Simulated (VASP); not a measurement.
# ZnSe (Imm2) in VASP: further runs

ZnSe is run at these levels: LDA; tasks: single point.

All numbers are computed with VASP 6.6.1; they aren't measurements. Logs are shortened: lines on timing, memory, paths and dates and some standing lists are left out, and cuts for length are marked.

## (1) The cell of the first run

It takes space group Imm2 (No. 44, orthorhombic). The conventional cell has a = 4.002 Å, b = 4.002 Å, c = 5.660 Å, α = 90.00°, β = 90.00°, γ = 90.00°. Within 3.2 Å of Zn (site symmetry mm2) lie 4 Se at 2.40 to 2.51 Å. Within 3.2 Å of Se (site symmetry mm2) lie 4 Zn at 2.40 to 2.51 Å.

## (2) Single point, LDA (atoms displaced along a vibrational mode, the cell strained)

Input file INCAR:

```
SYSTEM = ZnSe
PREC = Accurate ; ENCUT = 500
EDIFF = 1E-6 ; ISMEAR = 0
SIGMA = 0.05 ; LREAL = .False.
LASPH = .True. ; NELM = 120
ALGO = Normal ; ISIF = 2
LWAVE = .False. ; LCHARG = .True.
LELF = .True. ; LVHAR = .True.
NBANDS = 16 ; GGA_COMPAT = .False.
```

Input file KPOINTS:

```
Automatic mesh
0
Gamma
  8 8 8
  0 0 0
```

Input file POSCAR:

```
ZnSe
1.0
    0.0000000000      2.8300959466      2.8300959466
    2.8300959466      0.0000000000      2.8300959466
    2.8300959466      2.8300959466      0.0000000000
Zn Se
1 1
Direct
    0.0091068803     -0.0091068803     -0.0091068803
    0.7424604243      0.7575395757      0.7575395757
```

Potentials or basis: VASP PAW LDA potentials, release 64 (Zn, Se).

Command:

```console
$ cat potpaw_LDA.64/Zn/POTCAR potpaw_LDA.64/Se/POTCAR > POTCAR
$ mpirun -np 1 vasp_std > vasp.out
```

OUTCAR:

```text
SYSTEM = ZnSe
   PREC = Accurate
   ENCUT = 500
   EDIFF = 1E-6
   ISMEAR = 0
   LREAL = .False.
   LASPH = .True.
   NELM = 120
   ISIF = 2

 ion  position               nearest neighbor table
   1  0.009  0.991  0.991-   2 2.40   2 2.40   2 2.51   2 2.51
   2  0.742  0.758  0.758-   1 2.40   1 2.40   1 2.51   1 2.51

  LATTYP: Found a face centered cubic cell.
 ALAT       =     5.6601918932

  Lattice vectors:

 A1 = (   0.0000000000,   2.8300959466,   2.8300959466)
 A2 = (   2.8300959466,   0.0000000000,   2.8300959466)
 A3 = (   2.8300959466,   2.8300959466,   0.0000000000)

Analysis of symmetry for initial positions (statically):
=====================================================================
 Subroutine PRICEL returns:
 Original cell was already a primitive cell.

 Routine SETGRP: Setting up the symmetry group for a
 face centered cubic supercell.

 Subroutine GETGRP returns: Found  4 space group operations
 (whereof  4 operations were pure point group operations)
 out of a pool of 48 trial point group operations.

The static configuration has the point symmetry C_2v.

Analysis of symmetry for dynamics (positions and initial velocities):
=====================================================================
 Subroutine PRICEL returns:
 Original cell was already a primitive cell.

 Routine SETGRP: Setting up the symmetry group for a
 face centered cubic supercell.

 Subroutine GETGRP returns: Found  4 space group operations
 (whereof  4 operations were pure point group operations)
 out of a pool of 48 trial point group operations.

The dynamic configuration has the point symmetry C_2v.

 Subroutine INISYM returns: Found  4 space group operations
 (whereof  4 operations are pure point group operations),
 and found     1 'primitive' translations

----------------------------------------------------------------------------------------

                                     Primitive cell

  volume of cell :      45.3350

  direct lattice vectors                    reciprocal lattice vectors
     0.000000000  2.830095947  2.830095947    -0.176672455  0.176672455  0.176672455
     2.830095947  0.000000000  2.830095947     0.176672455 -0.176672455  0.176672455
     2.830095947  2.830095947  0.000000000     0.176672455  0.176672455 -0.176672455

  length of vectors
     4.002360070  4.002360070  4.002360070     0.306005669  0.306005669  0.306005669

  position of ions in fractional coordinates (direct lattice)
     0.009106880  0.990893120  0.990893120
     0.742460424  0.757539576  0.757539576

  ion indices of the primitive-cell ions
   primitive index   ion index
                 1           1
                 2           2

----------------------------------------------------------------------------------------

 KPOINTS: Automatic mesh

Automatic generation of k-mesh.
 Grid dimensions read from file:
 generate k-points for:    8    8    8

 Generating k-lattice:

  Cartesian coordinates                     Fractional coordinates (reciprocal lattice)
    -0.022084057  0.022084057  0.022084057     0.125000000  0.000000000  0.000000000
     0.022084057 -0.022084057  0.022084057     0.000000000  0.125000000  0.000000000
     0.022084057  0.022084057 -0.022084057     0.000000000  0.000000000  0.125000000

  Length of vectors
     0.038250709  0.038250709  0.038250709

  Shift w.r.t. Gamma in fractional coordinates (k-lattice)
     0.000000000  0.000000000  0.000000000

 Subroutine IBZKPT returns following result:
 ===========================================

 Found     95 irreducible k-points:

 Following reciprocal coordinates:
            Coordinates               Weight
  0.000000  0.000000  0.000000      1.000000
  0.125000  0.000000  0.000000      4.000000
  0.000000  0.125000  0.000000      4.000000
  0.250000  0.000000  0.000000      4.000000
  0.000000  0.250000  0.000000      4.000000
  0.375000  0.000000  0.000000      4.000000
[... 16 lines left out ...]
  0.375000 -0.125000 -0.125000      4.000000
 -0.375000  0.125000  0.000000      8.000000
 [... further k-points ...]
   k-points           NKPTS =     95   k-points in BZ     NKDIM =     95   number of bands    NBANDS=     16
   number of dos      NEDOS =    301   number of ions     NIONS =      2
   total plane-waves  NPLWV =  27000
   dimension x,y,z NGX =    30 NGY =   30 NGZ =   30
   dimension x,y,z NGXF=    60 NGYF=   60 NGZF=   60
   ions per type =               1   1
   NGX,Y,Z   is equivalent  to a cutoff of  12.46, 12.46, 12.46 a.u.
   NGXF,Y,Z  is equivalent  to a cutoff of  24.92, 24.92, 24.92 a.u.
 SYSTEM =  ZnSe
   PREC   = accura    normal or accurate (medium, high low for compatibility)
   ISTART =      0    job   : 0-new  1-cont  2-samecut
   ICHARG =      2    charge: 1-file 2-atom 10-const
   ISPIN  =      1    spin polarized calculation?
   LNONCOLLINEAR =      F non collinear calculations
   LSORBIT =      F    spin-orbit coupling
   LASPH  =      T    aspherical Exc in radial PAW
   ENCUT  =  500.0 eV  36.75 Ry    6.06 a.u.   7.30  7.30  7.30*2*pi/ulx,y,z
   NELM   =    120;   NELMIN=  2; NELMDL= -5     # of ELM steps
   EDIFF  = 0.1E-05   stopping-criterion for ELM
   LREAL  =      F    real-space projection
   EDIFFG = 0.1E-04   stopping-criterion for IOM
   NSW    =      0    number of steps for IOM
   IBRION =     -1    ionic relax: 0-MD 1-quasi-New 2-CG
   NFREE  =      0    steps in history (QN), initial steepest desc. (CG)
   ISIF   =      2    stress and relaxation
   ISYM   =      2    0-nonsym 1-usesym 2-fastsym
   POTIM  = 0.5000    time-step for ionic-motion
   TEBEG  =    0.0;   TEEND  =   0.0 temperature during run
   PSTRESS=    0.0 pullay stress
   NELECT =      18.0000    total number of electrons
   NUPDOWN=      -1.0000    fix difference up-down
   EMIN   =  10.00;   EMAX   =-10.00  energy-range for DOS
   EFERMI =   0.00;   METHOD = LEGACY
   ISMEAR =     0;   SIGMA  =   0.05  broadening in eV -4-tet -1-fermi 0-gaus
   EFERMI_NEDOS =   21; number of points for ismear=-14 and -15
   IALGO  =     38    algorithm
   IMIX   =      4    mixing-type and parameters
     AMIX     =   0.40;   BMIX     =  1.00
     AMIX_MAG =   1.60;   BMIX_MAG =  1.00
  volume/ion in A,a.u.               =      22.67       152.97
[... 38 lines left out ...]
      3      -5.1643      2.00000
      4      -5.1113      2.00000
      5      -4.8017      2.00000
      6      -4.7988      2.00000
[... 8 lines left out ...]
     15      13.0155      0.00000
     16      13.0246      0.00000

 k-point     2 :       0.1250    0.0000    0.0000
  band No.  band energies     occupation
      1     -11.6767      2.00000
      2      -5.2086      2.00000
      3      -5.1458      2.00000
      4      -5.0964      2.00000
      5      -4.8035      2.00000
      6      -4.8016      2.00000
[... 8 lines left out ...]
     15      12.1376      0.00000
     16      12.2070      0.00000

 k-point     3 :       0.0000    0.1250    0.0000
  band No.  band energies     occupation
      1     -11.6808      2.00000
      2      -5.2006      2.00000
      3      -5.1552      2.00000
      4      -5.1014      2.00000
      5      -4.8029      2.00000
      6      -4.7987      2.00000
[... 8 lines left out ...]
     15      12.2148      0.00000
     16      12.2566      0.00000

 k-point     4 :       0.2500    0.0000    0.0000
  band No.  band energies     occupation
      1     -11.4059      2.00000
      2      -5.1627      2.00000
      3      -5.0909      2.00000
      4      -5.0651      2.00000
      5      -4.8043      2.00000
      6      -4.8017      2.00000
[... 8 lines left out ...]
     15      11.9163      0.00000
     16      12.0568      0.00000

 k-point     5 :       0.0000    0.2500    0.0000
  band No.  band energies     occupation
      1     -11.4217      2.00000
      2      -5.1647      2.00000
      3      -5.1263      2.00000
      4      -5.0501      2.00000
      5      -4.8017      2.00000
      6      -4.7932      2.00000
[... 8 lines left out ...]
     15      11.9446      0.00000
     16      12.0843      0.00000

 k-point     6 :       0.3750    0.0000    0.0000
  band No.  band energies     occupation
      1     -11.1004      2.00000
      2      -5.0843      2.00000
      3      -5.0434      2.00000
      4      -4.9326      2.00000
      5      -4.7972      2.00000
      6      -4.7885      2.00000
[... 8 lines left out ...]
     15      12.8816      0.00000
     16      13.0714      0.00000

 k-point     7 :       0.0000    0.3750    0.0000
  band No.  band energies     occupation
      1     -11.1315      2.00000
      2      -5.1340      2.00000
      3      -5.1033      2.00000
      4      -4.8679      2.00000
      5      -4.7931      2.00000
      6      -4.7782      2.00000
[... 8 lines left out ...]
     15      13.0227      0.00000
     16      13.2042      0.00000

 k-point     8 :       0.5000    0.0000    0.0000
  band No.  band energies     occupation
      1     -10.9608      2.00000
      2      -5.0638      2.00000
      3      -5.0377      2.00000
      4      -4.7941      2.00000
      5      -4.7791      2.00000
      6      -4.6522      2.00000
[... 8 lines left out ...]
     15      14.4235      0.00000
     16      14.7223      0.00000

 k-point     9 :       0.0000    0.5000    0.0000
  band No.  band energies     occupation
      1     -10.9998      2.00000
      2      -5.1232      2.00000
      3      -5.0978      2.00000
      4      -4.7869      2.00000
      5      -4.7727      2.00000
      6      -4.6282      2.00000
[... 8 lines left out ...]
     15      14.5101      0.00000
     16      14.7928      0.00000
[... 172 lines left out ...]
 k-point    19 :       0.2500   -0.1250   -0.1250
  band No.  band energies     occupation
      1     -11.1339      2.00000
      2      -5.1018      2.00000
      3      -5.0249      2.00000
      4      -5.0196      2.00000
      5      -4.7986      2.00000
      6      -4.7791      2.00000
[... 8 lines left out ...]
     15      13.1591      0.00000
     16      13.8344      0.00000

 k-point    20 :       0.5000    0.1250    0.0000
  band No.  band energies     occupation
      1     -10.9278      2.00000
      2      -5.0559      2.00000
      3      -5.0293      2.00000
      4      -4.8184      2.00000
      5      -4.7880      2.00000
      6      -4.6734      2.00000
[... 8 lines left out ...]
     15      13.8744      0.00000
     16      14.5134      0.00000

 k-point    21 :       0.0000    0.5000    0.1250
  band No.  band energies     occupation
      1     -10.9622      2.00000
      2      -5.1018      2.00000
      3      -5.0966      2.00000
      4      -4.8060      2.00000
      5      -4.7843      2.00000
      6      -4.6400      2.00000
[... 8 lines left out ...]
     15      13.9483      0.00000
     16      14.5364      0.00000

 k-point    22 :       0.1250    0.0000    0.5000
  band No.  band energies     occupation
      1     -10.9615      2.00000
      2      -5.1179      2.00000
      3      -5.0736      2.00000
      4      -4.8308      2.00000
      5      -4.7747      2.00000
      6      -4.6362      2.00000
[... 8 lines left out ...]
     15      13.7761      0.00000
     16      14.7239      0.00000

 k-point    23 :       0.3750   -0.1250   -0.1250
  band No.  band energies     occupation
      1     -10.9288      2.00000
      2      -5.0625      2.00000
      3      -5.0130      2.00000
      4      -4.8481      2.00000
      5      -4.7778      2.00000
      6      -4.6676      2.00000
[... 8 lines left out ...]
     15      13.6624      0.00000
     16      14.7296      0.00000

 k-point    24 :      -0.3750    0.1250    0.0000
  band No.  band energies     occupation
      1     -10.9768      2.00000
      2      -5.0659      2.00000
      3      -5.0335      2.00000
      4      -4.8497      2.00000
      5      -4.7991      2.00000
      6      -4.7370      2.00000
[... 8 lines left out ...]
     15      12.6366      0.00000
     16      14.4353      0.00000

 [... further k-points ...]

------------------------ aborting loop because EDIFF is reached ----------------------------------------

  FORCE on cell =-STRESS in cart. coord.  units (eV):
  Direction    XX          YY          ZZ          XY          YZ          ZX
  --------------------------------------------------------------------------------------
  -------------------------------------------------------------------------------------
  Total       -0.7854985     -0.7267923     -0.7267923      0.0000000      0.4469900      0.0000000
  in kB      -27.7601937    -25.6854653    -25.6854653      0.0000000     15.7970123      0.0000000
  external PRESSURE =     -26.3770414 kB  Pullay stress =       0.0000000 kB

 VOLUME and BASIS-vectors are now :
 -----------------------------------------------------------------------------
  energy-cutoff  :      500.00
  volume of cell :       45.33
      direct lattice vectors                 reciprocal lattice vectors
     0.000000000  2.830095947  2.830095947    -0.176672455  0.176672455  0.176672455
     2.830095947  0.000000000  2.830095947     0.176672455 -0.176672455  0.176672455
     2.830095947  2.830095947  0.000000000     0.176672455  0.176672455 -0.176672455

 POSITION                                       TOTAL-FORCE (eV/Angst)
 -----------------------------------------------------------------------------------
      5.60865      2.83010      2.83010         0.503085      0.000000      0.000000
      4.28782      4.24514      4.24514        -0.503085      0.000000      0.000000
 -----------------------------------------------------------------------------------
    total drift:                               -0.000041      0.000000      0.000001

  FREE ENERGIE OF THE ION-ELECTRON SYSTEM (eV)
  ---------------------------------------------------
  free  energy   TOTEN  =        -7.3299151931 eV

  energy  without entropy=       -7.3299151931  energy(sigma->0) =       -7.32991519
```

Wall time 51 s (1 thread of Intel Xeon Platinum 8259CL at 2.50GHz (Skylake/Cascade Lake), shared host); peak memory 0.19 GiB.

What came out:

```yaml
Free_energy: -7.3299 eV
Pressure: -2.6 GPa
Largest_force: 0.503 eV/Å
Band_gap_on_the_k_mesh: 0.99 eV
```

Forces on the atoms (eV/Å):
```
Zn   0.503  0.000  0.000
Se  -0.503  0.000  0.000
```

Caveat: the cell differs from its parent crystal (atoms displaced along a vibrational mode, the cell strained).

## (3) Single point, LDA (atoms displaced along a vibrational mode, the cell strained)

Input file INCAR:

```
PREC     = Accurate       # precision mode
ENCUT    = 500            # plane-wave cutoff, eV
EDIFF    = 1E-6           # SCF threshold, eV
ISMEAR   = 0              # smearing method
SIGMA    = 0.05           # smearing width, eV
LREAL    = False          # projectors in reciprocal space
LASPH    = True           # aspherical terms in the spheres
NELM     = 120            # most SCF steps
ALGO     = Normal         # electronic algorithm
ISIF     = 2              # what is computed and relaxed
LWAVE    = False          # write WAVECAR
LCHARG   = False          # write CHGCAR
NBANDS   = 16             # bands
GGA_COMPAT= False
```

Input file KPOINTS:

```
Automatic mesh
0
Gamma
  8 8 8
```

Input file POSCAR:

```
ZnSe
1.0
    0.0000000000      2.8531999068      2.8531999068
    2.8531999068      0.0000000000      2.8531999068
    2.8531999068      2.8531999068      0.0000000000
Zn Se
1 1
Direct
    0.0045444590     -0.0045444590     -0.0045444590
    0.7462376476      0.7537623524      0.7537623524
```

Potentials or basis: VASP PAW LDA potentials, release 64 (Zn, Se).

Command:

```console
$ cat potpaw_LDA.64/Zn/POTCAR potpaw_LDA.64/Se/POTCAR > POTCAR
$ mpirun -np 1 vasp_std > vasp.out
```

Wall time 51 s (1 thread of Intel Xeon Platinum 8259CL at 2.50GHz (Skylake/Cascade Lake), shared host); peak memory 0.2 GiB.

The run converged. Its results:

* Free energy: -7.3234 eV
* Pressure: -4.2 GPa
* Largest force: 0.234 eV/Å
* Band gap on the k mesh: 0.94 eV

Forces in eV/Å, atoms in the order of the input:
```
Zn   0.234  0.000  0.000
Se  -0.234  0.000  0.000
```

Stress tensor (GPa, compression positive):
```
-4.18  0.00  0.00
 0.00 -4.14  0.64
 0.00  0.64 -4.14
```

Levels at points of the mesh, in eV from the valence-band top:
| k point | band 6 | band 7 | band 8 | band 9 | band 10 | band 11 | band 12 | band 13 |
| --- | --- | --- | --- | --- | --- | --- | --- | --- |
| (0.00, 0.00, 0.00) | -6.32 | -0.11 | -0.05 | 0.00 | 0.94 | 5.62 | 5.65 | 5.70 |
| (0.50, 0.00, 0.00) | -6.17 | -5.28 | -0.97 | -0.84 | 2.33 | 6.15 | 6.38 | 8.27 |
| (0.00, 0.50, 0.00) | -6.16 | -5.15 | -0.96 | -0.83 | 2.23 | 6.09 | 6.32 | 8.21 |
| (0.50, 0.50, 0.00) | -6.15 | -4.79 | -2.18 | -2.18 | 2.80 | 3.27 | 10.31 | 10.89 |
| (0.00, 0.50, 0.50) | -6.15 | -4.79 | -2.21 | -2.15 | 2.78 | 3.29 | 10.31 | 10.80 |

Caveat: the cell differs from its parent crystal (atoms displaced along a vibrational mode, the cell strained); the cell stands under tension.

## (4) Single point, LDA (atoms displaced along a vibrational mode, the cell strained)

Input file INCAR:

```
SYSTEM = ZnSe
PREC = Accurate ; ENCUT = 500
EDIFF = 1E-6 ; ISMEAR = 0
SIGMA = 0.05 ; LREAL = .False.
LASPH = .True. ; NELM = 120
ALGO = Normal ; ISIF = 2
LWAVE = .False. ; LCHARG = .False.
NBANDS = 16 ; GGA_COMPAT = .False.
```

Input file KPOINTS:

```
Automatic mesh
0
Gamma
  8 8 8
  0 0 0
```

Input file POSCAR:

```
ZnSe
1.0
    0.0000000000      2.8531999068      2.8531999068
    2.8531999068      0.0000000000      2.8531999068
    2.8531999068      2.8531999068      0.0000000000
Zn Se
1 1
Direct
    0.0091068803     -0.0091068803     -0.0091068803
    0.7424604243      0.7575395757      0.7575395757
```

Command:

```console
$ cat potpaw_LDA.64/Zn/POTCAR potpaw_LDA.64/Se/POTCAR > POTCAR
$ mpirun -np 1 vasp_std > vasp.out
```

It took 52 s on 1 thread of Intel Xeon Platinum 8259CL at 2.50GHz (Skylake/Cascade Lake), shared host; peak memory 0.2 GiB.

It converged, with:

- Free energy: -7.3067 eV
- Pressure: -4.0 GPa
- Largest force: 0.465 eV/Å
- Band gap on the k mesh: 0.90 eV

Forces on the atoms (eV/Å):
```
Zn   0.465  0.000  0.000
Se  -0.465  0.000  0.000
```

Stress tensor (GPa, compression positive):
```
-4.10  0.00  0.00
 0.00 -3.93  1.29
 0.00  1.29 -3.93
```

Levels at points of the mesh, in eV from the valence-band top:
```csv
k point,band 6,band 7,band 8,band 9,band 10,band 11,band 12,band 13
"(0.00, 0.00, 0.00)",-6.37,-0.23,-0.09,0.00,0.90,5.56,5.60,5.71
"(0.50, 0.00, 0.00)",-6.23,-5.38,-1.08,-0.82,2.33,6.02,6.48,8.25
"(0.00, 0.50, 0.00)",-6.21,-5.12,-1.07,-0.80,2.14,5.91,6.36,8.13
"(0.50, 0.50, 0.00)",-6.20,-4.85,-2.22,-2.21,2.74,3.22,10.26,10.86
"(0.00, 0.50, 0.50)",-6.20,-4.82,-2.29,-2.17,2.68,3.30,10.25,10.68
```

Caveat: the cell differs from its parent crystal (atoms displaced along a vibrational mode, the cell strained); the cell stands under tension.

## (5) Overview

| cell | gap on the mesh (eV) | pressure (GPa) | largest force (eV/Å) |
| --- | --- | --- | --- |
| a = 4.002 Å, angles 60.0°, 2 atoms, atomic positions A | 0.99 | -2.6 | 0.50 |
| a = 4.035 Å, angles 60.0°, 2 atoms, atomic positions B | 0.94 | -4.2 | 0.23 |
| a = 4.035 Å, angles 60.0°, 2 atoms, atomic positions A | 0.90 | -4.0 | 0.46 |

Alike in all rows: task single point; level LDA; potentials or basis VASP PAW LDA potentials, release 64 (Zn, Se); no spin polarisation; k mesh 8 × 8 × 8; cutoff (eV) 500; smearing gaussian 0.05 eV.

Caveats: the cell stands under tension (at least some runs).

Absolute energies hang on the potentials; compare differences alone.
